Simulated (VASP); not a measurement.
# BaNa2MnP2O8 (P-3m1) in VASP: single point with PBE

Aim: the single point of BaNa2MnP2O8 with PBE.

Everything below comes from runs of VASP 6.6.1. Logs are shortened: lines on timing, memory, paths and dates and some standing lists are left out, and cuts for length are marked.

## (1) The cell of the first run

The structure is trigonal, space group P-3m1 (No. 164). Conventional cell: a = 5.463 Å, b = 5.463 Å, c = 7.132 Å, α = 90.00°, β = 90.00°, γ = 120.00°. Na (site symmetry 3m) has 10 O at 2.36 to 3.05 Å and 4 P at 3.21 to 3.23 Å and 3 Mn at 3.42 Å within 3.5 Å. Ba (site symmetry -3m) has 12 O at 2.79 to 3.16 Å and 6 P at 3.57 Å and 2 Mn at 3.57 Å within 3.7 Å. Mn (site symmetry -3m) has 6 O at 2.16 Å within 2.9 Å. Within 2.1 Å of P (site symmetry 3m) lie 4 O at 1.54 to 1.56 Å. Within 2.1 Å of O (site symmetry 3m) lie 1 P at 1.54 Å. Within 2.2 Å of O (site symmetry m) lie 1 P at 1.56 Å and 1 Mn at 2.16 Å.

## (2) Single point, PBE

Input file INCAR:

```
ALGO = Normal
EDIFF = 1E-6
ENCUT = 520
GGA = PE
ISIF = 2
ISMEAR = 0
LASPH = True
LCHARG = False
LREAL = False
LWAVE = False
NBANDS = 60
NELM = 100
PREC = Accurate
SIGMA = 0.05
```

Input file KPOINTS:

```
k-points
0
Gamma
  6 6 4
```

Input file POSCAR:

```
BaNa2MnP2O8
1.0
    5.4632084092      0.0000000000      0.0000000000
   -2.7316042046      4.7312772685      0.0000000000
    0.0000000000      0.0000000000      7.1317840232
Na Ba Mn P O
2 1 1 2 8
Direct
    0.3333333333      0.6666666667      0.1859588300
    0.6666666667      0.3333333333      0.8140411700
    0.0000000000      0.0000000000      0.5000000000
    0.0000000000      0.0000000000      0.0000000000
    0.3333333333      0.6666666667      0.7331573498
    0.6666666667      0.3333333333      0.2668426502
    0.3333333333      0.6666666667      0.5174025621
    0.6666666667      0.3333333333      0.4825974379
    0.8212311382      0.6424622764      0.1893370945
    0.8212311382      0.1787688618      0.1893370945
    0.3575377236      0.1787688618      0.1893370945
    0.1787688618      0.3575377236      0.8106629055
    0.1787688618      0.8212311382      0.8106629055
    0.6424622764      0.8212311382      0.8106629055
```

Potentials or basis: VASP PAW PBE potentials, release 64 (Na_pv, Ba_sv, Mn_pv, P, O).

Run with:

```sh
$ cat potpaw_PBE.64/Na_pv/POTCAR potpaw_PBE.64/Ba_sv/POTCAR potpaw_PBE.64/Mn_pv/POTCAR potpaw_PBE.64/P/POTCAR potpaw_PBE.64/O/POTCAR > POTCAR
$ mpirun -np 1 vasp_std > vasp.out
```

OUTCAR:

```text
EDIFF = 1E-6
   ENCUT = 520
   GGA = PE
   ISIF = 2
   ISMEAR = 0
   LASPH = True
   LREAL = False
   NELM = 100
   PREC = Accurate

 ion  position               nearest neighbor table
   1  0.333  0.667  0.186-   7 2.36
   2  0.667  0.333  0.814-   8 2.36
   3  0.000  0.000  0.500-   9 2.79  12 2.79  11 2.79  14 2.79  13 2.79  10 2.79   7 3.16   8 3.16
                             7 3.16   8 3.16   8 3.16   7 3.16   5 3.57   6 3.57   5 3.57   6 3.57
   4  0.000  0.000  0.000-   9 2.16  12 2.16  11 2.16  14 2.16  13 2.16  10 2.16   3 3.57   3 3.57

   5  0.333  0.667  0.733-   7 1.54  13 1.56  12 1.56  14 1.56   3 3.57   3 3.57   3 3.57
   6  0.667  0.333  0.267-   8 1.54  10 1.56   9 1.56  11 1.56   3 3.57   3 3.57   3 3.57
   7  0.333  0.667  0.517-   5 1.54   1 2.36   3 3.16   3 3.16   3 3.16
   8  0.667  0.333  0.483-   6 1.54   2 2.36   3 3.16   3 3.16   3 3.16
   9  0.821  0.642  0.189-   6 1.56   4 2.16   3 2.79
  10  0.821  0.179  0.189-   6 1.56   4 2.16   3 2.79
  11  0.358  0.179  0.189-   6 1.56   4 2.16   3 2.79
  12  0.179  0.358  0.811-   5 1.56   4 2.16   3 2.79
  13  0.179  0.821  0.811-   5 1.56   4 2.16   3 2.79
  14  0.642  0.821  0.811-   5 1.56   4 2.16   3 2.79

  LATTYP: Found a hexagonal cell.
 ALAT       =     5.4632084092
 C/A-ratio  =     1.3054204579

  Lattice vectors:

 A1 = (   5.4632084092,   0.0000000000,   0.0000000000)
 A2 = (  -2.7316042046,   4.7312772685,   0.0000000000)
 A3 = (   0.0000000000,   0.0000000000,   7.1317840232)

Analysis of symmetry for initial positions (statically):
=====================================================================
 Subroutine PRICEL returns:
 Original cell was already a primitive cell.

 Routine SETGRP: Setting up the symmetry group for a
 hexagonal supercell.

 Subroutine GETGRP returns: Found 12 space group operations
 (whereof 12 operations were pure point group operations)
 out of a pool of 24 trial point group operations.

The static configuration has the point symmetry D_3d.

Analysis of symmetry for dynamics (positions and initial velocities):
=====================================================================
 Subroutine PRICEL returns:
 Original cell was already a primitive cell.

 Routine SETGRP: Setting up the symmetry group for a
 hexagonal supercell.

 Subroutine GETGRP returns: Found 12 space group operations
 (whereof 12 operations were pure point group operations)
 out of a pool of 24 trial point group operations.

The dynamic configuration has the point symmetry D_3d.

 Subroutine INISYM returns: Found 12 space group operations
 (whereof 12 operations are pure point group operations),
 and found     1 'primitive' translations

----------------------------------------------------------------------------------------

                                     Primitive cell

  volume of cell :     184.3420

  direct lattice vectors                    reciprocal lattice vectors
     5.463208409  0.000000000  0.000000000     0.183042624  0.105679708  0.000000000
    -2.731604205  4.731277269  0.000000000     0.000000000  0.211359416  0.000000000
     0.000000000  0.000000000  7.131784023     0.000000000  0.000000000  0.140217370

  length of vectors
     5.463208409  5.463208409  7.131784023     0.211359416  0.211359416  0.140217370

  position of ions in fractional coordinates (direct lattice)
     0.333333333  0.666666667  0.185958830
     0.666666667  0.333333333  0.814041170
     0.000000000  0.000000000  0.500000000
     0.000000000  0.000000000  0.000000000
     0.333333333  0.666666667  0.733157350
     0.666666667  0.333333333  0.266842650
     0.333333333  0.666666667  0.517402562
     0.666666667  0.333333333  0.482597438
     0.821231138  0.642462276  0.189337094
     0.821231138  0.178768862  0.189337094
     0.357537724  0.178768862  0.189337094
     0.178768862  0.357537724  0.810662906
     0.178768862  0.821231138  0.810662906
     0.642462276  0.821231138  0.810662906

  ion indices of the primitive-cell ions
   primitive index   ion index
                 1           1
                 2           2
                 3           3
                 4           4
                 5           5
                 6           6
                 7           7
                 8           8
                 9           9
                10          10
                11          11
                12          12
                13          13
                14          14

----------------------------------------------------------------------------------------

 KPOINTS: k-points

Automatic generation of k-mesh.
 Grid dimensions read from file:
 generate k-points for:    6    6    4

 Generating k-lattice:

  Cartesian coordinates                     Fractional coordinates (reciprocal lattice)
     0.030507104  0.017613285  0.000000000     0.166666667  0.000000000  0.000000000
     0.000000000  0.035226569  0.000000000     0.000000000  0.166666667  0.000000000
     0.000000000  0.000000000  0.035054343     0.000000000  0.000000000  0.250000000

  Length of vectors
     0.035226569  0.035226569  0.035054343

  Shift w.r.t. Gamma in fractional coordinates (k-lattice)
     0.000000000  0.000000000  0.000000000

 Subroutine IBZKPT returns following result:
 ===========================================

 Found     24 irreducible k-points:

 Following reciprocal coordinates:
            Coordinates               Weight
  0.000000  0.000000  0.000000      1.000000
  0.166667  0.000000  0.000000      6.000000
  0.333333  0.000000  0.000000      6.000000
  0.500000  0.000000  0.000000      3.000000
  0.166667  0.166667  0.000000      6.000000
  0.333333  0.166667  0.000000     12.000000
[... 16 lines left out ...]
  0.333333  0.166667  0.500000     12.000000
  0.333333  0.333333  0.500000      2.000000
   k-points           NKPTS =     24   k-points in BZ     NKDIM =     24   number of bands    NBANDS=     60
   number of dos      NEDOS =    301   number of ions     NIONS =     14
   total plane-waves  NPLWV =  95256
   dimension x,y,z NGX =    42 NGY =   42 NGZ =   54
   dimension x,y,z NGXF=    84 NGYF=   84 NGZF=  108
   ions per type =               2   1   1   2   8
   NGX,Y,Z   is equivalent  to a cutoff of  12.78, 12.78, 12.59 a.u.
   NGXF,Y,Z  is equivalent  to a cutoff of  25.56, 25.56, 25.18 a.u.
 SYSTEM =  unknown system
   PREC   = accura    normal or accurate (medium, high low for compatibility)
   ISTART =      0    job   : 0-new  1-cont  2-samecut
   ICHARG =      2    charge: 1-file 2-atom 10-const
   ISPIN  =      1    spin polarized calculation?
   LNONCOLLINEAR =      F non collinear calculations
   LSORBIT =      F    spin-orbit coupling
   LASPH  =      T    aspherical Exc in radial PAW
   ENCUT  =  520.0 eV  38.22 Ry    6.18 a.u.  10.16 10.16 13.26*2*pi/ulx,y,z
   NELM   =    100;   NELMIN=  2; NELMDL= -5     # of ELM steps
   EDIFF  = 0.1E-05   stopping-criterion for ELM
   LREAL  =      F    real-space projection
   EDIFFG = 0.1E-04   stopping-criterion for IOM
   NSW    =      0    number of steps for IOM
   IBRION =     -1    ionic relax: 0-MD 1-quasi-New 2-CG
   NFREE  =      0    steps in history (QN), initial steepest desc. (CG)
   ISIF   =      2    stress and relaxation
   ISYM   =      2    0-nonsym 1-usesym 2-fastsym
   POTIM  = 0.5000    time-step for ionic-motion
   TEBEG  =    0.0;   TEEND  =   0.0 temperature during run
   PSTRESS=    0.0 pullay stress
   NELECT =      95.0000    total number of electrons
   NUPDOWN=      -1.0000    fix difference up-down
   EMIN   =  10.00;   EMAX   =-10.00  energy-range for DOS
   EFERMI =   0.00;   METHOD = LEGACY
   ISMEAR =     0;   SIGMA  =   0.05  broadening in eV -4-tet -1-fermi 0-gaus
   EFERMI_NEDOS =   21; number of points for ismear=-14 and -15
   IALGO  =     38    algorithm
   IMIX   =      4    mixing-type and parameters
     AMIX     =   0.40;   BMIX     =  1.00
     AMIX_MAG =   1.60;   BMIX_MAG =  1.00
  volume/ion in A,a.u.               =      13.17        88.86
  Fermi-wavevector in a.u.,A,eV,Ry     =   1.312526  2.480314 23.439090  1.722725
  Thomas-Fermi vector in A             =   2.442912
   LORBIT       =      0    0 simple, 1 ext, 2 COOP (PROOUT), +10 PAW based schemes
   GGA     = PE    functional components
   LHFCALC =     F    Hartree Fock is set to
   AEXX    =    0.0000 exact exchange contribution
   IVDW    =     0    specifies the selected vdW correction
   LEPSILON=     F    determine dielectric tensor
   LRPA    =     F    only Hartree local field effects (RPA)
 non-spin polarized calculation
 Gauss-broadening in eV      SIGMA  =   0.05
  energy-cutoff  :      520.00
  volume of cell :      184.34
 maximum number of plane-waves:      5006
 NGX is ok and might be reduce to    42
   NGX = 21   NGY = 21   NGZ = 27

 number of electron      94.9999992 magnetization

 Free energy of the ion-electron system (eV)
  ---------------------------------------------------
  ext. energy  EPLUGINS =         0.00000000
  ---------------------------------------------------
  free energy    TOTEN  =       -93.73701042 eV

  energy without entropy =      -93.70880254  energy(sigma->0) =      -93.72290648

 E-fermi :   4.3110     XC(G=0):  -9.8806

 val. band max:        4.3050218468   @ k =   0.5000   0.0000   0.0000
 cond. band min:       4.3125322218   @ k =   0.3333   0.1667   0.0000
 fundamental gap:      0.0075103750
 Fermi energy:         4.3109638213

 k-point     1 :       0.0000    0.0000    0.0000
  band No.  band energies     occupation
      1     -43.5887      2.00000
      2     -43.5887      2.00000
      3     -43.5825      2.00000
      4     -22.9827      2.00000
      5     -19.8464      2.00000
      6     -19.8417      2.00000
[... 51 lines left out ...]
     58      10.5054      0.00000
     59      10.6306      0.00000

 k-point     2 :       0.1667    0.0000    0.0000
  band No.  band energies     occupation
      1     -43.5887      2.00000
      2     -43.5887      2.00000
      3     -43.5825      2.00000
      4     -22.9798      2.00000
      5     -19.8465      2.00000
      6     -19.8443      2.00000
[... 51 lines left out ...]
     58      10.5744      0.00000
     59      10.6679      0.00000

 k-point     3 :       0.3333    0.0000    0.0000
  band No.  band energies     occupation
      1     -43.5887      2.00000
      2     -43.5887      2.00000
      3     -43.5825      2.00000
      4     -22.9739      2.00000
      5     -19.8504      2.00000
      6     -19.8484      2.00000
[... 1237 lines left out ...]
      4     -22.9705      2.00000
      5     -19.8584      2.00000
      6     -19.8563      2.00000
[... 51 lines left out ...]
     58      11.0037      0.00000
     59      11.1334      0.00000

 k-point    24 :       0.3333    0.3333    0.5000
  band No.  band energies     occupation
      1     -43.5887      2.00000
      2     -43.5887      2.00000
      3     -43.5825      2.00000
      4     -22.9691      2.00000
      5     -19.8582      2.00000
      6     -19.8582      2.00000
[... 51 lines left out ...]
     58      10.7772      0.00000
     59      11.2538      0.00000
 [bands above 59 left out]

------------------------ aborting loop because EDIFF is reached ----------------------------------------

  FORCE on cell =-STRESS in cart. coord.  units (eV):
  Direction    XX          YY          ZZ          XY          YZ          ZX
  --------------------------------------------------------------------------------------
  -------------------------------------------------------------------------------------
  Total       -4.5981315     -4.5981315     -6.0742026     -0.0000000      0.0000000      0.0000000
  in kB      -39.9638772    -39.9638772    -52.7928980     -0.0000000      0.0000000      0.0000000
  external PRESSURE =     -44.2402175 kB  Pullay stress =       0.0000000 kB

 VOLUME and BASIS-vectors are now :
 -----------------------------------------------------------------------------
  energy-cutoff  :      520.00
  volume of cell :      184.34
      direct lattice vectors                 reciprocal lattice vectors
     5.463208409  0.000000000  0.000000000     0.183042624  0.105679708  0.000000000
    -2.731604205  4.731277269  0.000000000     0.000000000  0.211359416  0.000000000
     0.000000000  0.000000000  7.131784023     0.000000000  0.000000000  0.140217370

 POSITION                                       TOTAL-FORCE (eV/Angst)
 -----------------------------------------------------------------------------------
     -0.00000      3.15418      1.32622         0.000000      0.000000     -0.102250
      2.73160      1.57709      5.80557        -0.000000      0.000000      0.102250
      0.00000      0.00000      3.56589         0.000000      0.000000      0.000000
      0.00000      0.00000      0.00000         0.000000      0.000000      0.000000
     -0.00000      3.15418      5.22872         0.000000      0.000000      0.604361
      2.73160      1.57709      1.90306        -0.000000      0.000000     -0.604361
     -0.00000      3.15418      3.69000        -0.000000      0.000000      0.240970
      2.73160      1.57709      3.44178         0.000000      0.000000     -0.240970
      2.73160      3.03967      1.35031        -0.000000      0.523791     -0.257539
      3.99823      0.84581      1.35031         0.453616     -0.261895     -0.257539
      1.46498      0.84581      1.35031        -0.453616     -0.261895     -0.257539
      0.00000      1.69161      5.78147         0.000000     -0.523791      0.257539
     -1.26663      3.88547      5.78147        -0.453616      0.261895      0.257539
      1.26663      3.88547      5.78147         0.453616      0.261895      0.257539
 -----------------------------------------------------------------------------------
    total drift:                               -0.000000      0.000000      0.000000

  FREE ENERGIE OF THE ION-ELECTRON SYSTEM (eV)
  ---------------------------------------------------
  free  energy   TOTEN  =       -93.7370104248 eV

  energy  without entropy=      -93.7088025399  energy(sigma->0) =      -93.72290648
```

It took 5.2 min on 1 thread of Intel Xeon Platinum 8488C (Sapphire Rapids), shared host; peak memory 0.44 GiB.

What came out:

| Property | Result |
| --- | --- |
| Free energy | -93.7370 eV |
| Pressure | -4.4 GPa |
| Largest force | 0.604 eV/Å |
| Band gap on the k mesh | zero (an odd number of electrons rules out a gap without spin polarisation) |

Forces on the atoms (eV/Å):
```
Na   0.000  0.000 -0.102
Na   0.000  0.000  0.102
Ba   0.000  0.000  0.000
Mn   0.000  0.000  0.000
P    0.000  0.000  0.604
P    0.000  0.000 -0.604
O    0.000  0.000  0.241
O    0.000  0.000 -0.241
O    0.000  0.524 -0.258
O    0.454 -0.262 -0.258
O   -0.454 -0.262 -0.258
O    0.000 -0.524  0.258
O   -0.454  0.262  0.258
O    0.454  0.262  0.258
```

Levels at points of the mesh, in eV from the Fermi level:
```
           k point  band 44  band 45  band 46  band 47  band 48  band 49  band 50  band 51  band 52  band 53
(0.00, 0.00, 0.00)    -2.81    -2.64    -0.35    -0.21    -0.21     1.00     1.00     2.16     4.25     4.99
(0.50, 0.00, 0.00)    -2.78    -2.71    -0.23    -0.01     0.01     0.72     1.02     4.13     4.28     4.73
(0.00, 0.00, 0.50)    -2.72    -2.65    -0.29    -0.21    -0.21     1.01     1.01     3.32     3.44     4.44
(0.50, 0.00, 0.50)    -2.91    -2.84    -0.22    -0.01     0.06     0.72     1.02     4.06     4.15     4.86
```

Caveat: the cell stands under tension; spin-orbit coupling is left out, which moves the levels of the heavy elements; an odd number of electrons without spin polarisation forces a metal; a magnetic or distorted state may lie lower; the run has no spin polarisation; semilocal functionals often make such compounds metallic where correlation or magnetic order opens a gap, which also shifts bond lengths. With open d or f shells a metallic result of PBE can be an artefact of self-interaction; +U or a hybrid may open a gap.
